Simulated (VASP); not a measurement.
# In (I4/mmm) in VASP: single point with PBEsol

Aim: the single point of In with PBEsol.

Everything below comes from runs of VASP 6.6.1. Logs are shortened: lines on timing, memory, paths and dates and some standing lists are left out, and cuts for length are marked.

## (1) The cell of the first run

The structure is tetragonal, space group I4/mmm (No. 139). The conventional cell has a = 3.692 Å, b = 3.692 Å, c = 3.916 Å, α = 90.00°, β = 90.00°, γ = 90.00°. In (site symmetry 4/mmm) has 14 In at 3.26 to 3.92 Å within 4.3 Å.

## (2) Single point, PBEsol

INCAR reads:

```
SYSTEM = In
ALGO = Normal ; EDIFF = 1E-6
ENCUT = 500 ; GGA = PS
GGA_COMPAT = .False. ; ISIF = 2
ISMEAR = -1 ; LASPH = .True.
LCHARG = .True. ; LELF = .True.
LREAL = .False. ; LVHAR = .True.
LWAVE = .False. ; NBANDS = 12
NELM = 120 ; PREC = Accurate
SIGMA = 0.05
```

KPOINTS reads:

```
k-points
0
Gamma
  10 10 10
  0 0 0
```

POSCAR reads:

```
In
1.0
   -1.8459678718      1.8459678718      1.9578262496
    1.8459678718     -1.8459678718      1.9578262496
    1.8459678718      1.8459678718     -1.9578262496
In
1
Direct
    0.0000000000      0.0000000000      0.0000000000
```

Potentials or basis: VASP PAW PBE potentials, release 64 (In_d).

On the command line:

```
$ cat potpaw_PBE.64/In_d/POTCAR > POTCAR
$ mpirun -np 1 vasp_std > vasp.out
```

OUTCAR:

```text
SYSTEM = In
   EDIFF = 1E-6
   ENCUT = 500
   GGA = PS
   ISIF = 2
   ISMEAR = -1
   LASPH = .True.
   LREAL = .False.
   NELM = 120
   PREC = Accurate

 ion  position               nearest neighbor table
   1  0.000  0.000  0.000-

  LATTYP: Found a body centered tetragonal cell.
 ALAT       =     3.6919357436
 C/A-ratio  =     1.0605960589

  Lattice vectors:

 A1 = (  -1.8459678718,   1.8459678718,   1.9578262496)
 A2 = (   1.8459678718,  -1.8459678718,   1.9578262496)
 A3 = (   1.8459678718,   1.8459678718,  -1.9578262496)

Analysis of symmetry for initial positions (statically):
=====================================================================
 Subroutine PRICEL returns:
 Original cell was already a primitive cell.

 Routine SETGRP: Setting up the symmetry group for a
 body centered tetragonal supercell.

 Subroutine GETGRP returns: Found 16 space group operations
 (whereof 16 operations were pure point group operations)
 out of a pool of 16 trial point group operations.

The static configuration has the point symmetry D_4h.

Analysis of symmetry for dynamics (positions and initial velocities):
=====================================================================
 Subroutine PRICEL returns:
 Original cell was already a primitive cell.

 Routine SETGRP: Setting up the symmetry group for a
 body centered tetragonal supercell.

 Subroutine GETGRP returns: Found 16 space group operations
 (whereof 16 operations were pure point group operations)
 out of a pool of 16 trial point group operations.

The dynamic configuration has the point symmetry D_4h.

 Subroutine INISYM returns: Found 16 space group operations
 (whereof 16 operations are pure point group operations),
 and found     1 'primitive' translations

----------------------------------------------------------------------------------------

                                     Primitive cell

  volume of cell :      26.6859

  direct lattice vectors                    reciprocal lattice vectors
    -1.845967872  1.845967872  1.957826250     0.000000000  0.270860619  0.255385277
     1.845967872 -1.845967872  1.957826250     0.270860619  0.000000000  0.255385277
     1.845967872  1.845967872 -1.957826250     0.270860619  0.270860619  0.000000000

  length of vectors
     3.263169991  3.263169991  3.263169991     0.372272904  0.372272904  0.383054761

  position of ions in fractional coordinates (direct lattice)
     0.000000000  0.000000000  0.000000000

  ion indices of the primitive-cell ions
   primitive index   ion index
                 1           1

----------------------------------------------------------------------------------------

 KPOINTS: k-points

Automatic generation of k-mesh.
 Grid dimensions read from file:
 generate k-points for:   10   10   10

 Generating k-lattice:

  Cartesian coordinates                     Fractional coordinates (reciprocal lattice)
     0.000000000  0.027086062  0.025538528     0.100000000 -0.000000000  0.000000000
     0.027086062  0.000000000  0.025538528    -0.000000000  0.100000000  0.000000000
     0.027086062  0.027086062  0.000000000     0.000000000  0.000000000  0.100000000

  Length of vectors
     0.037227290  0.037227290  0.038305476

  Shift w.r.t. Gamma in fractional coordinates (k-lattice)
     0.000000000  0.000000000  0.000000000

 Subroutine IBZKPT returns following result:
 ===========================================

 Found    102 irreducible k-points:

 Following reciprocal coordinates:
            Coordinates               Weight
  0.000000  0.000000  0.000000      1.000000
  0.100000  0.000000  0.000000      8.000000
  0.200000  0.000000  0.000000      8.000000
  0.300000  0.000000  0.000000      8.000000
  0.400000 -0.000000  0.000000      8.000000
  0.500000  0.000000  0.000000      4.000000
[... 16 lines left out ...]
  0.300000  0.300000  0.000000      8.000000
  0.400000  0.300000 -0.000000     16.000000
 [... further k-points ...]
   k-points           NKPTS =    102   k-points in BZ     NKDIM =    102   number of bands    NBANDS=     12
   number of dos      NEDOS =    301   number of ions     NIONS =      1
   total plane-waves  NPLWV =  13824
   dimension x,y,z NGX =    24 NGY =   24 NGZ =   24
   dimension x,y,z NGXF=    48 NGYF=   48 NGZF=   48
   ions per type =               1
   NGX,Y,Z   is equivalent  to a cutoff of  12.23, 12.23, 12.23 a.u.
   NGXF,Y,Z  is equivalent  to a cutoff of  24.45, 24.45, 24.45 a.u.
 SYSTEM =  In
   PREC   = accura    normal or accurate (medium, high low for compatibility)
   ISTART =      0    job   : 0-new  1-cont  2-samecut
   ICHARG =      2    charge: 1-file 2-atom 10-const
   ISPIN  =      1    spin polarized calculation?
   LNONCOLLINEAR =      F non collinear calculations
   LSORBIT =      F    spin-orbit coupling
   LASPH  =      T    aspherical Exc in radial PAW
   ENCUT  =  500.0 eV  36.75 Ry    6.06 a.u.   5.95  5.95  5.95*2*pi/ulx,y,z
   NELM   =    120;   NELMIN=  2; NELMDL= -5     # of ELM steps
   EDIFF  = 0.1E-05   stopping-criterion for ELM
   LREAL  =      F    real-space projection
   EDIFFG = 0.1E-04   stopping-criterion for IOM
   NSW    =      0    number of steps for IOM
   IBRION =     -1    ionic relax: 0-MD 1-quasi-New 2-CG
   NFREE  =      0    steps in history (QN), initial steepest desc. (CG)
   ISIF   =      2    stress and relaxation
   ISYM   =      2    0-nonsym 1-usesym 2-fastsym
   POTIM  = 0.5000    time-step for ionic-motion
   TEBEG  =    0.0;   TEEND  =   0.0 temperature during run
   PSTRESS=    0.0 pullay stress
   NELECT =      13.0000    total number of electrons
   NUPDOWN=      -1.0000    fix difference up-down
   EMIN   =  10.00;   EMAX   =-10.00  energy-range for DOS
   EFERMI =   0.00;   METHOD = LEGACY
   ISMEAR =    -1;   SIGMA  =   0.05  broadening in eV -4-tet -1-fermi 0-gaus
   EFERMI_NEDOS =   21; number of points for ismear=-14 and -15
   IALGO  =     38    algorithm
   IMIX   =      4    mixing-type and parameters
     AMIX     =   0.40;   BMIX     =  1.00
     AMIX_MAG =   1.60;   BMIX_MAG =  1.00
  volume/ion in A,a.u.               =      26.69       180.09
  Fermi-wavevector in a.u.,A,eV,Ry     =   1.288136  2.434225 22.576080  1.659295
  Thomas-Fermi vector in A             =   2.420108
   LORBIT       =      0    0 simple, 1 ext, 2 COOP (PROOUT), +10 PAW based schemes
   GGA     = PS    functional components
   LHFCALC =     F    Hartree Fock is set to
   AEXX    =    0.0000 exact exchange contribution
   IVDW    =     0    specifies the selected vdW correction
   LEPSILON=     F    determine dielectric tensor
   LRPA    =     F    only Hartree local field effects (RPA)
 non-spin polarized calculation
  energy-cutoff  :      500.00
  volume of cell :       26.69
 maximum number of plane-waves:       700
   NGX = 11   NGY = 11   NGZ = 11

 number of electron      13.0000006 magnetization

 Free energy of the ion-electron system (eV)
  ---------------------------------------------------
  ext. energy  EPLUGINS =         0.00000000
  ---------------------------------------------------
  free energy    TOTEN  =        -2.97245155 eV

  energy without entropy =       -2.96796160  energy(sigma->0) =       -2.97020657

 E-fermi :   7.0468     XC(G=0): -10.3123

 val. band max:        6.9939648589   @ k =   0.5000   0.3000   0.0000
 cond. band min:       7.0627424919   @ k =   0.2000   0.2000   0.2000
 fundamental gap:      0.0687776330
 Fermi energy:         7.0467542774

 k-point     1 :       0.0000    0.0000    0.0000
  band No.  band energies     occupation
      1      -7.4457      2.00000
      2      -7.4457      2.00000
      3      -7.3995      2.00000
      4      -7.1895      2.00000
      5      -7.1519      2.00000
      6      -2.2903      2.00000
      7      17.7210      0.00000
      8      18.0484      0.00000
      9      18.0484      0.00000
     10      19.6152      0.00000
     11      20.5053      0.00000
     12      20.5053      0.00000

 k-point     2 :       0.1000    0.0000    0.0000
  band No.  band energies     occupation
      1      -7.4399      2.00000
      2      -7.4353      2.00000
      3      -7.3768      2.00000
      4      -7.1962      2.00000
      5      -7.1573      2.00000
      6      -2.0660      2.00000
      7      15.7025      0.00000
      8      17.1541      0.00000
      9      17.4891      0.00000
     10      19.1197      0.00000
     11      19.7412      0.00000
     12      19.8857      0.00000

 k-point     3 :       0.2000    0.0000    0.0000
  band No.  band energies     occupation
      1      -7.4583      2.00000
      2      -7.4186      2.00000
      3      -7.2819      2.00000
      4      -7.2131      2.00000
      5      -7.1654      2.00000
      6      -1.3848      2.00000
      7      12.2657      0.00000
      8      15.6634      0.00000
      9      16.5165      0.00000
     10      18.5122      0.00000
     11      18.7565      0.00000
     12      20.0567      0.00000
[... 286 lines left out ...]
 k-point    23 :       0.3000    0.3000    0.0000
  band No.  band energies     occupation
      1      -7.4840      2.00000
      2      -7.3187      2.00000
      3      -7.2561      2.00000
      4      -7.1591      2.00000
      5      -7.1287      2.00000
      6       3.5981      2.00000
      7       6.3036      2.00000
      8       7.1247      0.34766
      9      13.3527      0.00000
     10      20.7527      0.00000
     11      20.7877      0.00000
     12      21.0710      0.00000

 k-point    24 :       0.4000    0.3000   -0.0000
  band No.  band energies     occupation
      1      -7.4951      2.00000
      2      -7.3264      2.00000
      3      -7.2424      2.00000
      4      -7.1728      2.00000
      5      -7.1052      2.00000
      6       3.9126      2.00000
      7       6.0018      2.00000
      8       7.1268      0.33562
      9      13.1558      0.00000
     10      19.1327      0.00000
     11      21.0030      0.00000
     12      22.9566      0.00000

 [... further k-points ...]

------------------------ aborting loop because EDIFF is reached ----------------------------------------

  FORCE on cell =-STRESS in cart. coord.  units (eV):
  Direction    XX          YY          ZZ          XY          YZ          ZX
  --------------------------------------------------------------------------------------
  -------------------------------------------------------------------------------------
  Total       -0.1837083     -0.1837083     -0.2892164      0.0000000      0.0000000     -0.0000000
  in kB      -11.0295277    -11.0295277    -17.3640498      0.0000000      0.0000000     -0.0000000
  external PRESSURE =     -13.1410350 kB  Pullay stress =       0.0000000 kB

 VOLUME and BASIS-vectors are now :
 -----------------------------------------------------------------------------
  energy-cutoff  :      500.00
  volume of cell :       26.69
      direct lattice vectors                 reciprocal lattice vectors
    -1.845967872  1.845967872  1.957826250     0.000000000  0.270860619  0.255385277
     1.845967872 -1.845967872  1.957826250     0.270860619  0.000000000  0.255385277
     1.845967872  1.845967872 -1.957826250     0.270860619  0.270860619  0.000000000

 POSITION                                       TOTAL-FORCE (eV/Angst)
 -----------------------------------------------------------------------------------
      0.00000      0.00000      0.00000         0.000000     -0.000000     -0.000000
 -----------------------------------------------------------------------------------
    total drift:                               -0.000000      0.000000      0.000000

  FREE ENERGIE OF THE ION-ELECTRON SYSTEM (eV)
  ---------------------------------------------------
  free  energy   TOTEN  =        -2.9724515476 eV

  energy  without entropy=       -2.9679616020  energy(sigma->0) =       -2.97020657
```

Wall time 20 s (1 thread of AMD EPYC 7R13 (Zen 3), shared host); peak memory 0.12 GiB.

Results:

```yaml
Free_energy: -2.9725 eV
Pressure: -1.3 GPa
Band_gap_on_the_k_mesh: zero (an odd number of electrons rules out a gap without spin polarisation)
```

Caveat: the PAW data sets were made with another functional, which shifts forces and pressure a little; spin-orbit coupling is left out, which moves the levels of the heavy elements.

The gap in the log of VASP goes by the Fermi energy; the results here count the filled bands.